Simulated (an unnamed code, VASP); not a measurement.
**One calculation of CrSO, two programs**

```xyz
3
Lattice="2.9244 0.0000 0.0000 -1.4622 2.5326 0.0000 0.0000 0.0000 29.0441" Properties=species:S:1:pos:R:3 pbc="T T T"
Cr    0.0000    0.0000    9.2254
O     0.0000    1.6884   10.1089
S     1.4622    0.8442    7.6656
```

Alike in both runs: task single point; functional PBE; k mesh 12 × 12 × 1; occupations fermi-dirac, width 0.02 eV; no spin polarisation.

|  | VASP | unnamed code |
| --- | --- | --- |
| version | VASP 6.6.1 | unnamed code |
| potentials or method | VASP PAW PBE potentials, release 64 (Cr_pv, O, S) | plane waves, PAW |
| plane-wave cutoff (eV) | 520 | 420 |
| valence electrons in the cell | 24 | 26 |

|  | VASP | unnamed code | unnamed code less VASP |
| --- | --- | --- | --- |
| rms of the force components (eV/Å) | 0.190 | 0.181 | -0.0092 |

Atom by atom the forces differ by 0.022 eV/Å (rms over components). VASP's potentials hold 24 valence electrons a cell and the unnamed code's 26, so a difference there can come from the potentials and not from the codes.

Cost of the runs:

- unnamed code: 5.4 s of wall time on 2 threads of an AMD EPYC 7R43 (Zen 3), started by `dft run input.yaml --threads 2 --pin off --max-ram 2764MiB --backend cpu --events-out ev --progress --plain --runs-dir out`.

Each time is that of a single run on a host shared with other jobs, which can slow it. A run may also have computed things that aren't shown. The unnamed code was a development build. These times show the scale of the cost.
